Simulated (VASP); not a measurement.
# BaH4 (R-3m) in VASP: notebook, part 2 of 2

VASP 6.6.1.

**3. Single point, PBE, non-collinear spin, zero start, spin-orbit coupling**

INCAR

```
ALGO     = Normal         # electronic algorithm
EDIFF    = 1E-6           # SCF threshold, eV
ENCUT    = 500            # plane-wave cutoff, eV
GGA      = PE             # functional
GGA_COMPAT= F            
ISIF     = 2              # what is computed and relaxed
ISMEAR   = 0              # smearing method
LASPH    = T              # aspherical terms in the spheres
LCHARG   = T              # write CHGCAR
LORBIT   = 11             # projections on sites
LORBMOM  = T            
LREAL    = F              # projectors in reciprocal space
LSORBIT  = T              # spin-orbit coupling
LVHAR    = T            
LWAVE    = F              # write WAVECAR
MAGMOM   = 0 0 0 0 0 0 0 0 0 0 0 0 0 0 0 # initial moments
NBANDS   = 29             # bands
NELM     = 200            # most SCF steps
PREC     = Accurate       # precision mode
SIGMA    = 0.01           # smearing width, eV
```

KPOINTS

```
k-points
0
Gamma
  6 6 6
```

POSCAR

```
BaH4
1.0
    2.2909126955      1.3226590615      3.5344302623
   -2.2909126955      1.3226590615      3.5344302623
    0.0000000000     -2.6453181229      3.5344302623
Ba H
1 4
Direct
    0.0000000000      0.0000000000      0.0000000000
    0.7407963546      0.7407963546      0.7407963546
    0.2592036454      0.2592036454      0.2592036454
    0.4636660222      0.4636660222      0.4636660222
    0.5363339778      0.5363339778      0.5363339778
```

Potentials or basis: VASP PAW PBE potentials, release 64 (Ba_sv, H).

Launch:

```console
$ cat potpaw_PBE.64/Ba_sv/POTCAR potpaw_PBE.64/H/POTCAR > POTCAR
$ mpirun -np 1 vasp_ncl > vasp.out
```

OUTCAR:

```text
EDIFF = 1E-6
   ENCUT = 500
   GGA = PE
   ISIF = 2
   ISMEAR = 0
   LASPH = T
   LORBIT = 11
   LREAL = F
   LSORBIT = T
   NELM = 200
   PREC = Accurate

 ion  position               nearest neighbor table
   1  0.000  0.000  0.000-   2 2.75   3 2.75   2 2.76   2 2.76   3 2.76   3 2.76   2 2.76   3 2.76

   2  0.741  0.741  0.741-   1 2.75   1 2.76   1 2.76   1 2.76
   3  0.259  0.259  0.259-   1 2.75   1 2.76   1 2.76   1 2.76
   4  0.464  0.464  0.464-   5 0.77
   5  0.536  0.536  0.536-   4 0.77

  LATTYP: Found a trigonal (rhomboedric) cell.
 ALAT       =     4.4147372799
 COS(alpha) =     0.4614359679

  Lattice vectors:

 A1 = (   2.2909126955,   1.3226590615,   3.5344302623)
 A2 = (  -2.2909126955,   1.3226590615,   3.5344302623)
 A3 = (   0.0000000000,  -2.6453181229,   3.5344302623)

Analysis of symmetry for initial positions (statically):
=====================================================================
 Subroutine PRICEL returns:
 Original cell was already a primitive cell.

 Routine SETGRP: Setting up the symmetry group for a
 trigonal (rhombohedral) supercell.

 Subroutine GETGRP returns: Found 12 space group operations
 (whereof 12 operations were pure point group operations)
 out of a pool of 12 trial point group operations.

The static configuration has the point symmetry D_3d.

Analysis of symmetry for dynamics (positions and initial velocities):
=====================================================================
 Subroutine PRICEL returns:
 Original cell was already a primitive cell.

 Routine SETGRP: Setting up the symmetry group for a
 trigonal (rhombohedral) supercell.

 Subroutine GETGRP returns: Found 12 space group operations
 (whereof 12 operations were pure point group operations)
 out of a pool of 12 trial point group operations.

The dynamic configuration has the point symmetry D_3d.

Analysis of structural, dynamic, and magnetic symmetry:
=====================================================================
 Subroutine PRICEL returns:
 Original cell was already a primitive cell.

 Routine SETGRP: Setting up the symmetry group for a
 trigonal (rhombohedral) supercell.

 Subroutine GETGRP returns: Found 12 space group operations
 (whereof 12 operations were pure point group operations)
 out of a pool of 12 trial point group operations.

The overall configuration has the point symmetry D_3d.

 Subroutine INISYM returns: Found 12 space group operations
 (whereof 12 operations are pure point group operations),
 and found     1 'primitive' translations

----------------------------------------------------------------------------------------

                                     Primitive cell

  volume of cell :      64.2580

  direct lattice vectors                    reciprocal lattice vectors
     2.290912695  1.322659062  3.534430262     0.218253625  0.126008789  0.094310344
    -2.290912695  1.322659062  3.534430262    -0.218253625  0.126008789  0.094310344
     0.000000000 -2.645318123  3.534430262     0.000000000 -0.252017578  0.094310344

[... 855 lines left out ...]
  external PRESSURE =       3.2464253 kB  Pullay stress =       0.0000000 kB

 VOLUME and BASIS-vectors are now :
 -----------------------------------------------------------------------------
  energy-cutoff  :      500.00
  volume of cell :       64.26
      direct lattice vectors                 reciprocal lattice vectors
     2.290912695  1.322659062  3.534430262     0.218253625  0.126008789  0.094310344
    -2.290912695  1.322659062  3.534430262    -0.218253625  0.126008789  0.094310344
     0.000000000 -2.645318123  3.534430262     0.000000000 -0.252017578  0.094310344

 POSITION                                       TOTAL-FORCE (eV/Angst)
 -----------------------------------------------------------------------------------
      0.00000      0.00000      0.00000        -0.000000      0.000000      0.000000
      0.00000      0.00000      7.85488         0.000000     -0.000000     -0.000197
      0.00000      0.00000      2.74841         0.000000      0.000000      0.000197
      0.00000      0.00000      4.91639         0.000000      0.000000      0.015906
      0.00000      0.00000      5.68691         0.000000     -0.000000     -0.015906
 -----------------------------------------------------------------------------------
    total drift:                                0.000000      0.000000      0.000000

  FREE ENERGIE OF THE ION-ELECTRON SYSTEM (eV)
  ---------------------------------------------------
  free  energy   TOTEN  =       -16.9797128834 eV

  energy  without entropy=      -16.9797128834  energy(sigma->0) =      -16.97971288

 orbital moment (x)

 # of ion     p       d       tot
 ----------------------------------------
  1         0.000  -0.000  -0.000
  2        -0.000   0.000  -0.000
  3        -0.000   0.000  -0.000
  4         0.000   0.000   0.000
  5         0.000   0.000   0.000
 ----------------------------------------
            0.000  -0.000  -0.000

 orbital moment (y)

 # of ion     p       d       tot
 ----------------------------------------
  1         0.000   0.000   0.000
  2         0.000   0.000   0.000
  3         0.000   0.000   0.000
  4         0.000   0.000   0.000
  5         0.000   0.000   0.000
 ----------------------------------------
            0.000   0.000   0.000

 orbital moment (z)

 # of ion     p       d       tot
 ----------------------------------------
  1        -0.000   0.000  -0.000
  2        -0.000   0.000  -0.000
  3        -0.000   0.000  -0.000
  4         0.000   0.000   0.000
  5         0.000   0.000   0.000
 ----------------------------------------
           -0.000   0.000  -0.000

 Spin-Orbit-Coupling matrix elements

 Ion:    1  E_soc:     -0.3899306
 l=   1
     0.0000000    -0.0648020    -0.0648308
    -0.0648020     0.0000000    -0.0648020
    -0.0648308    -0.0648020     0.0000000
 l=   2
     0.0000000    -0.0000255     0.0000000    -0.0000255    -0.0001769
    -0.0000255     0.0000000    -0.0001191    -0.0000134    -0.0000255
     0.0000000    -0.0001191     0.0000000    -0.0001191     0.0000000
    -0.0000255    -0.0000134    -0.0001191     0.0000000    -0.0000255
    -0.0001769    -0.0000255     0.0000000    -0.0000255     0.0000000
 l=   3
     0.0000000     0.0000000     0.0000000     0.0000000     0.0000000     0.0000000     0.0000000
     0.0000000     0.0000000     0.0000000     0.0000000     0.0000000     0.0000000     0.0000000
     0.0000000     0.0000000     0.0000000     0.0000000     0.0000000     0.0000000     0.0000000
     0.0000000     0.0000000     0.0000000     0.0000000     0.0000000     0.0000000     0.0000000
[... 69 lines left out ...]
 l=   2
     0.0000000     0.0000000     0.0000000     0.0000000     0.0000000
     0.0000000     0.0000000     0.0000000     0.0000000     0.0000000
     0.0000000     0.0000000     0.0000000     0.0000000     0.0000000
     0.0000000     0.0000000     0.0000000     0.0000000     0.0000000
     0.0000000     0.0000000     0.0000000     0.0000000     0.0000000
 l=   3
     0.0000000     0.0000000     0.0000000     0.0000000     0.0000000     0.0000000     0.0000000
     0.0000000     0.0000000     0.0000000     0.0000000     0.0000000     0.0000000     0.0000000
     0.0000000     0.0000000     0.0000000     0.0000000     0.0000000     0.0000000     0.0000000
     0.0000000     0.0000000     0.0000000     0.0000000     0.0000000     0.0000000     0.0000000
     0.0000000     0.0000000     0.0000000     0.0000000     0.0000000     0.0000000     0.0000000
     0.0000000     0.0000000     0.0000000     0.0000000     0.0000000     0.0000000     0.0000000
     0.0000000     0.0000000     0.0000000     0.0000000     0.0000000     0.0000000     0.0000000

 total charge

# of ion       s       p       d       tot
------------------------------------------
    1        2.010   5.612   0.255   7.877
    2        0.517   0.001   0.000   0.518
    3        0.517   0.001   0.000   0.518
    4        0.594   0.030   0.000   0.624
    5        0.594   0.030   0.000   0.624
--------------------------------------------------
tot          4.232   5.673   0.255  10.161

 magnetization (x)

# of ion       s       p       d       tot
------------------------------------------
    1        0.000   0.000  -0.000  -0.000
    2        0.000   0.000   0.000   0.000
    3        0.000   0.000   0.000   0.000
    4        0.000  -0.000   0.000   0.000
    5        0.000  -0.000   0.000   0.000
--------------------------------------------------
tot          0.000  -0.000  -0.000   0.000

 magnetization (y)

# of ion       s       p       d       tot
------------------------------------------
    1        0.000   0.000   0.000   0.000
    2        0.000   0.000   0.000   0.000
    3        0.000   0.000   0.000   0.000
    4        0.000   0.000   0.000   0.000
    5        0.000   0.000   0.000   0.000
--------------------------------------------------
tot          0.000   0.000   0.000   0.000

 magnetization (z)

# of ion       s       p       d       tot
------------------------------------------
    1        0.000   0.000   0.000   0.000
    2        0.000   0.000   0.000   0.000
    3        0.000   0.000   0.000   0.000
    4        0.000   0.000   0.000   0.000
    5        0.000   0.000   0.000   0.000
--------------------------------------------------
tot          0.000   0.000   0.000   0.000
```

It took 2.3 min on 1 thread of Intel Xeon (Emerald Rapids), shared host; peak memory 0.35 GiB.

Results:

```
Free energy                                           : -16.9797 eV
Pressure                                              : 0.3 GPa
Largest force                                         : 0.016 eV/Å
Net moment                                            : 0.00 μB per cell
Valence electrons inside the program's atomic spheres : Ba 7.88; H 0.52, 0.62 (each value once)
```

Forces on the atoms (eV/Å):
```
Ba   0.000  0.000  0.000
H    0.000  0.000  0.000
H    0.000  0.000  0.000
H    0.000  0.000  0.016
H    0.000  0.000 -0.016
```

Moments on the atoms (μB; x, y, z):
```
Ba  0.00 0.00 0.00
H   0.00 0.00 0.00
H   0.00 0.00 0.00
H   0.00 0.00 0.00
H   0.00 0.00 0.00
```
